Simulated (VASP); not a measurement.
# CdAu2S2 (P4/mmm) in VASP: notebook

Runs on CdAu2S2. Level: PBE. Tasks: single point, relaxation of cell and atoms.

Program: VASP 6.6.1. These are calculated values, not measurements. Logs are shortened: lines on timing, memory, paths and dates and some standing lists are left out, and cuts for length are marked.

## (1) The cell of the first run

The structure is tetragonal, space group P4/mmm (No. 123). The conventional cell has a = 3.692 Å, b = 3.692 Å, c = 7.170 Å, α = 90.00°, β = 90.00°, γ = 90.00°. Cd (site symmetry 4/mmm) has 8 Au at 2.94 Å and 4 Cd at 3.69 Å and 8 S at 4.03 Å within 4.1 Å. Within 3.4 Å of S (site symmetry mmm) lie 4 S at 2.61 Å and 4 Au at 2.89 Å. Within 3.7 Å of Au (site symmetry 4mm) lie 5 Au at 2.71 to 3.69 Å and 4 S at 2.89 Å and 4 Cd at 2.94 Å.

The cell was built from a structure type or drawn by symmetry, and may not be a known phase.

## (2) Single point, PBE

File INCAR:

```
SYSTEM = CdAu2S2
ALGO = Normal ; EDIFF = 1E-6
ENCUT = 520 ; GGA = PE
ISIF = 2 ; ISMEAR = 0
LASPH = .True. ; LCHARG = .False.
LREAL = .False. ; LWAVE = .False.
NBANDS = 31 ; NELM = 100
PREC = Accurate ; SIGMA = 0.1
```

File KPOINTS:

```
k-points
0
Gamma
  4 4 4
  0 0 0
```

File POSCAR:

```
CdAu2S2
1.0
    3.6923219363      0.0000000000      0.0000000000
    0.0000000000      3.6923219363      0.0000000000
    0.0000000000      0.0000000000      7.1702921559
Cd S Au
1 2 2
Direct
    0.0000000000      0.0000000000      0.0000000000
    0.5000000000      0.0000000000      0.5000000000
    0.0000000000      0.5000000000      0.5000000000
    0.5000000000      0.5000000000      0.8109430077
    0.5000000000      0.5000000000      0.1890569923
```

Potentials or basis: VASP PAW PBE potentials, release 64 (Cd, S, Au).

Started as:

```
$ cat potpaw_PBE.64/Cd/POTCAR potpaw_PBE.64/S/POTCAR potpaw_PBE.64/Au/POTCAR > POTCAR
$ mpirun -np 1 vasp_std > vasp.out
```

OUTCAR:

```text
SYSTEM = CdAu2S2
   EDIFF = 1E-6
   ENCUT = 520
   GGA = PE
   ISIF = 2
   ISMEAR = 0
   LASPH = .True.
   LREAL = .False.
   NELM = 100
   PREC = Accurate

 ion  position               nearest neighbor table
   1  0.000  0.000  0.000-   4 2.94   5 2.94   4 2.94   5 2.94   4 2.94   5 2.94   4 2.94   5 2.94

   2  0.500  0.000  0.500-   3 2.61   3 2.61   3 2.61   3 2.61   4 2.89   5 2.89   5 2.89   4 2.89

   3  0.000  0.500  0.500-   2 2.61   2 2.61   2 2.61   2 2.61   5 2.89   4 2.89   5 2.89   4 2.89

   4  0.500  0.500  0.811-   5 2.71   3 2.89   2 2.89   2 2.89   3 2.89   1 2.94   1 2.94   1 2.94
                             1 2.94
   5  0.500  0.500  0.189-   4 2.71   3 2.89   2 2.89   2 2.89   3 2.89   1 2.94   1 2.94   1 2.94
                             1 2.94

  LATTYP: Found a simple tetragonal cell.
 ALAT       =     3.6923219363
 C/A-ratio  =     1.9419466340

  Lattice vectors:

 A1 = (   3.6923219363,   0.0000000000,   0.0000000000)
 A2 = (   0.0000000000,   3.6923219363,   0.0000000000)
 A3 = (   0.0000000000,   0.0000000000,   7.1702921559)

Analysis of symmetry for initial positions (statically):
=====================================================================
 Subroutine PRICEL returns:
 Original cell was already a primitive cell.

 Routine SETGRP: Setting up the symmetry group for a
 simple tetragonal supercell.

 Subroutine GETGRP returns: Found 16 space group operations
 (whereof 16 operations were pure point group operations)
 out of a pool of 16 trial point group operations.

The static configuration has the point symmetry D_4h.

Analysis of symmetry for dynamics (positions and initial velocities):
=====================================================================
 Subroutine PRICEL returns:
 Original cell was already a primitive cell.

 Routine SETGRP: Setting up the symmetry group for a
 simple tetragonal supercell.

 Subroutine GETGRP returns: Found 16 space group operations
 (whereof 16 operations were pure point group operations)
 out of a pool of 16 trial point group operations.

The dynamic configuration has the point symmetry D_4h.

 Subroutine INISYM returns: Found 16 space group operations
 (whereof 16 operations are pure point group operations),
 and found     1 'primitive' translations

----------------------------------------------------------------------------------------

                                     Primitive cell

  volume of cell :      97.7543

  direct lattice vectors                    reciprocal lattice vectors
     3.692321936  0.000000000  0.000000000     0.270832289  0.000000000  0.000000000
     0.000000000  3.692321936  0.000000000     0.000000000  0.270832289  0.000000000
     0.000000000  0.000000000  7.170292156     0.000000000  0.000000000  0.139464331

  length of vectors
     3.692321936  3.692321936  7.170292156     0.270832289  0.270832289  0.139464331

  position of ions in fractional coordinates (direct lattice)
     0.000000000  0.000000000  0.000000000
     0.500000000  0.000000000  0.500000000
     0.000000000  0.500000000  0.500000000
     0.500000000  0.500000000  0.810943008
     0.500000000  0.500000000  0.189056992

  ion indices of the primitive-cell ions
   primitive index   ion index
                 1           1
                 2           2
                 3           3
                 4           4
                 5           5

----------------------------------------------------------------------------------------

 KPOINTS: k-points

Automatic generation of k-mesh.
 Grid dimensions read from file:
 generate k-points for:    4    4    4

 Generating k-lattice:

  Cartesian coordinates                     Fractional coordinates (reciprocal lattice)
     0.067708072  0.000000000  0.000000000     0.250000000  0.000000000  0.000000000
     0.000000000  0.067708072  0.000000000     0.000000000  0.250000000  0.000000000
     0.000000000  0.000000000  0.034866083     0.000000000  0.000000000  0.250000000

  Length of vectors
     0.067708072  0.067708072  0.034866083

  Shift w.r.t. Gamma in fractional coordinates (k-lattice)
     0.000000000  0.000000000  0.000000000

 Subroutine IBZKPT returns following result:
 ===========================================

 Found     18 irreducible k-points:

 Following reciprocal coordinates:
            Coordinates               Weight
  0.000000  0.000000  0.000000      1.000000
  0.250000  0.000000  0.000000      4.000000
  0.500000  0.000000  0.000000      2.000000
  0.250000  0.250000  0.000000      4.000000
  0.500000  0.250000  0.000000      4.000000
  0.500000  0.500000  0.000000      1.000000
[... 10 lines left out ...]
  0.500000  0.250000  0.500000      4.000000
  0.500000  0.500000  0.500000      1.000000
   k-points           NKPTS =     18   k-points in BZ     NKDIM =     18   number of bands    NBANDS=     31
   number of dos      NEDOS =    301   number of ions     NIONS =      5
   total plane-waves  NPLWV =  42336
   dimension x,y,z NGX =    28 NGY =   28 NGZ =   54
   dimension x,y,z NGXF=    56 NGYF=   56 NGZF=  108
   ions per type =               1   2   2
   NGX,Y,Z   is equivalent  to a cutoff of  12.61, 12.61, 12.52 a.u.
   NGXF,Y,Z  is equivalent  to a cutoff of  25.21, 25.21, 25.04 a.u.
 SYSTEM =  CdAu2S2
   PREC   = accura    normal or accurate (medium, high low for compatibility)
   ISTART =      0    job   : 0-new  1-cont  2-samecut
   ICHARG =      2    charge: 1-file 2-atom 10-const
   ISPIN  =      1    spin polarized calculation?
   LNONCOLLINEAR =      F non collinear calculations
   LSORBIT =      F    spin-orbit coupling
   LASPH  =      T    aspherical Exc in radial PAW
   ENCUT  =  520.0 eV  38.22 Ry    6.18 a.u.   6.87  6.87 13.33*2*pi/ulx,y,z
   NELM   =    100;   NELMIN=  2; NELMDL= -5     # of ELM steps
   EDIFF  = 0.1E-05   stopping-criterion for ELM
   LREAL  =      F    real-space projection
   EDIFFG = 0.1E-04   stopping-criterion for IOM
   NSW    =      0    number of steps for IOM
   IBRION =     -1    ionic relax: 0-MD 1-quasi-New 2-CG
   NFREE  =      0    steps in history (QN), initial steepest desc. (CG)
   ISIF   =      2    stress and relaxation
   ISYM   =      2    0-nonsym 1-usesym 2-fastsym
   POTIM  = 0.5000    time-step for ionic-motion
   TEBEG  =    0.0;   TEEND  =   0.0 temperature during run
   PSTRESS=    0.0 pullay stress
   NELECT =      46.0000    total number of electrons
   NUPDOWN=      -1.0000    fix difference up-down
   EMIN   =  10.00;   EMAX   =-10.00  energy-range for DOS
   EFERMI =   0.00;   METHOD = LEGACY
   ISMEAR =     0;   SIGMA  =   0.10  broadening in eV -4-tet -1-fermi 0-gaus
   EFERMI_NEDOS =   21; number of points for ismear=-14 and -15
   IALGO  =     38    algorithm
   IMIX   =      4    mixing-type and parameters
     AMIX     =   0.40;   BMIX     =  1.00
     AMIX_MAG =   1.60;   BMIX_MAG =  1.00
  volume/ion in A,a.u.               =      19.55       131.94
  Fermi-wavevector in a.u.,A,eV,Ry     =   1.273353  2.406288 22.060862  1.621428
  Thomas-Fermi vector in A             =   2.406181
   LORBIT       =      0    0 simple, 1 ext, 2 COOP (PROOUT), +10 PAW based schemes
   GGA     = PE    functional components
   LHFCALC =     F    Hartree Fock is set to
   AEXX    =    0.0000 exact exchange contribution
   IVDW    =     0    specifies the selected vdW correction
   LEPSILON=     F    determine dielectric tensor
   LRPA    =     F    only Hartree local field effects (RPA)
 non-spin polarized calculation
 Gauss-broadening in eV      SIGMA  =   0.10
  energy-cutoff  :      520.00
  volume of cell :       97.75
 maximum number of plane-waves:      2676
 NGX is ok and might be reduce to    28
   NGX = 13   NGY = 13   NGZ = 27

 number of electron      46.0000021 magnetization

 Free energy of the ion-electron system (eV)
  ---------------------------------------------------
  ext. energy  EPLUGINS =         0.00000000
  ---------------------------------------------------
  free energy    TOTEN  =       -13.99784739 eV

  energy without entropy =      -13.98178702  energy(sigma->0) =      -13.98981721

 E-fermi :   6.0227     XC(G=0): -11.0199

 val. band max:        5.9952969270   @ k =   0.2500   0.0000   0.2500
 cond. band min:       6.0633936826   @ k =   0.2500   0.0000   0.0000
 fundamental gap:      0.0680967556
 Fermi energy:         6.0226562196

 k-point     1 :       0.0000    0.0000    0.0000
  band No.  band energies     occupation
      1      -9.7290      2.00000
      2      -4.2153      2.00000
      3      -2.8789      2.00000
      4      -2.8474      2.00000
      5      -2.6474      2.00000
      6      -2.5729      2.00000
[... 23 lines left out ...]
     30      12.9227      0.00000
     31      12.9227      0.00000

 k-point     2 :       0.2500    0.0000    0.0000
  band No.  band energies     occupation
      1      -9.1923      2.00000
      2      -5.5339      2.00000
      3      -2.8510      2.00000
      4      -2.7480      2.00000
      5      -2.7226      2.00000
      6      -2.6456      2.00000
[... 23 lines left out ...]
     30      12.3687      0.00000
     31      13.6134      0.00000

 k-point     3 :       0.5000    0.0000    0.0000
  band No.  band energies     occupation
      1      -7.7411      2.00000
      2      -7.5891      2.00000
      3      -2.8835      2.00000
      4      -2.8172      2.00000
      5      -2.7923      2.00000
      6      -2.6663      2.00000
[... 23 lines left out ...]
     30      14.9775      0.00000
     31      15.1507      0.00000

 k-point     4 :       0.2500    0.2500    0.0000
  band No.  band energies     occupation
      1      -8.6948      2.00000
      2      -5.9536      2.00000
      3      -2.8225      2.00000
      4      -2.7672      2.00000
      5      -2.6575      2.00000
      6      -2.6554      2.00000
[... 431 lines left out ...]
     30      12.3809      0.00000
     31      13.4427      0.00000

 k-point    17 :       0.5000    0.2500    0.5000
  band No.  band energies     occupation
      1      -7.3988      2.00000
      2      -7.3114      2.00000
      3      -2.9335      2.00000
      4      -2.7763      2.00000
      5      -2.6915      2.00000
      6      -2.6241      2.00000
[... 23 lines left out ...]
     30      12.2991      0.00000
     31      12.5485      0.00000

 k-point    18 :       0.5000    0.5000    0.5000
  band No.  band energies     occupation
      1      -6.9805      2.00000
      2      -6.9805      2.00000
      3      -3.0428      2.00000
      4      -2.7109      2.00000
      5      -2.7109      2.00000
      6      -2.4852      2.00000
[... 23 lines left out ...]
     30      10.3807      0.00000
     31      10.3807      0.00000

------------------------ aborting loop because EDIFF is reached ----------------------------------------

  FORCE on cell =-STRESS in cart. coord.  units (eV):
  Direction    XX          YY          ZZ          XY          YZ          ZX
  --------------------------------------------------------------------------------------
  -------------------------------------------------------------------------------------
  Total        0.0743081      0.0743081      0.1157449      0.0000000      0.0000000      0.0000000
  in kB        1.2178969      1.2178969      1.8970399      0.0000000      0.0000000      0.0000000
  external PRESSURE =       1.4442779 kB  Pullay stress =       0.0000000 kB

 VOLUME and BASIS-vectors are now :
 -----------------------------------------------------------------------------
  energy-cutoff  :      520.00
  volume of cell :       97.75
      direct lattice vectors                 reciprocal lattice vectors
     3.692321936  0.000000000  0.000000000     0.270832289  0.000000000  0.000000000
     0.000000000  3.692321936  0.000000000     0.000000000  0.270832289  0.000000000
     0.000000000  0.000000000  7.170292156     0.000000000  0.000000000  0.139464331

 POSITION                                       TOTAL-FORCE (eV/Angst)
 -----------------------------------------------------------------------------------
      0.00000      0.00000      0.00000         0.000000      0.000000      0.000000
      1.84616      0.00000      3.58515         0.000000      0.000000      0.000000
      0.00000      1.84616      3.58515         0.000000      0.000000      0.000000
      1.84616      1.84616      5.81470         0.000000      0.000000     -0.040014
      1.84616      1.84616      1.35559         0.000000     -0.000000      0.040014
 -----------------------------------------------------------------------------------
    total drift:                                0.000000      0.000000     -0.000000

  FREE ENERGIE OF THE ION-ELECTRON SYSTEM (eV)
  ---------------------------------------------------
  free  energy   TOTEN  =       -13.9978473873 eV

  energy  without entropy=      -13.9817870229  energy(sigma->0) =      -13.98981721
```

Wall time 27 s (1 thread of Intel Xeon Platinum 8559C (Emerald Rapids), shared host); peak memory 0.22 GiB.

Results:

* Free energy: -13.9978 eV
* Pressure: 0.1 GPa
* Largest force: 0.040 eV/Å
* Band gap on the k mesh: zero (bands 23 and 24 overlap by 3.68 eV)

Forces in eV/Å, atoms in the order of the input:
```
Cd   0.000  0.000  0.000
S    0.000  0.000  0.000
S    0.000  0.000  0.000
Au   0.000  0.000 -0.040
Au   0.000  0.000  0.040
```

Caveat: the k points lie up to 0.43 Å⁻¹ apart, too coarse for converged energies and pressures of a metal; spin-orbit coupling is left out, which moves the levels of the heavy elements.

[end of part 1 of 2]
